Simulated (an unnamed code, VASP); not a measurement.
MoS2 in VASP and in the unnamed code

POSCAR

```
MoS2
1.0
    3.1838783405      0.0000000000      0.0000000000
   -1.5919391702      2.7573195254      0.0000000000
    0.0000000000      0.0000000000     30.5725179208
Mo S
1 2
Direct
    0.3333333333      0.6666666667      0.2943820337
    0.6666666667      0.3333333333      0.3451609968
    0.6666666667      0.3333333333      0.2436030705
```

The input INCAR.step1:

```
ALGO = Normal ; DIPOL = 0.5 0.5 0.294
EDIFF = 1E-4 ; ENCUT = 520
GGA = PE ; IDIPOL = 3
ISMEAR = 0 ; LASPH = True
LCHARG = False ; LDIPOL = True
LREAL = False ; LWAVE = True
NBANDS = 20 ; NELM = 80
PREC = Accurate ; SIGMA = 0.01
```

INCAR.step2

```
ALGO = Normal ; DIPOL = 0.5 0.5 0.294
EDIFF = 1E-6 ; ENCUT = 520
IDIPOL = 3 ; ISIF = 2
ISMEAR = 0 ; ISTART = 1
LASPH = True ; LCHARG = False
LDIPOL = True ; LMIXTAU = True
LREAL = False ; LWAVE = False
METAGGA = R2SCAN ; NBANDS = 20
NELM = 80 ; PREC = Accurate
SIGMA = 0.01
```

Contents of KPOINTS:

```
k-points
0
Gamma
  12 12 1
```

Input for the unnamed code:

```yaml
crystal:
  lattice:
    - [3.1838783405, 0.0, 0.0]
    - [-1.5919391702, 2.7573195254, 0.0]
    - [0.0, 0.0, 30.5725179208]
  atoms:
    - { symbol: Mo, position: [0.3333333333, 0.6666666667, 0.2943820337] }
    - { symbol: S, position: [0.6666666667, 0.3333333333, 0.3451609968] }
    - { symbol: S, position: [0.6666666667, 0.3333333333, 0.2436030705] }
  periodic: [true, true, false]
kpoints:
  mp_grid: { grid: [12, 12, 1] }
  band_path:
    path: [[0.0, 0.0, 0.0], [0.5, 0.0, 0.0], [0.3333333333, 0.3333333333, 0.0]]
    npoints: 1
hamiltonian:
  xc: r2scan
scf:
  occupations: { method: fixed }
  n_extra_bands: 4
output:
  forces: true
  stress: true
  eigenvalues: true
```

Alike in both runs: task single point; functional r2SCAN; k mesh 12 × 12 × 1; no spin polarisation.

```csv
,VASP,unnamed code
version,VASP 6.6.1,unnamed code
potentials or method,"VASP PAW PBE potentials, release 64 (Mo_sv, S)","plane waves, PAW"
plane-wave cutoff (eV),520,500
occupations,"gaussian, width 0.01 eV",fixed
valence electrons in the cell,26,26
```

```csv
,VASP,unnamed code,unnamed code less VASP
gap on the k mesh at the Fermi level (eV),1.69,1.67,-0.015
```

VASP's potentials were made for PBE, not for r2SCAN.

Time and hardware:

|  | VASP | unnamed code |
| --- | --- | --- |
| wall time | not given | 8.1 s |
| run on | 1 core | 4 threads |
| processor | Intel Xeon Platinum 8488C (Sapphire Rapids) | Arm Neoverse V2 |
| launch command | `mpirun -np 1 vasp_std > vasp.out` | `dft run input.yaml --threads 4 --pin off --max-ram 5529MiB --backend cpu --events-out ev --progress --plain --runs-dir out` |

Each time is that of a single run on a host shared with other jobs, which can slow it. A run may also have computed things that aren't shown. The unnamed code was a development build.
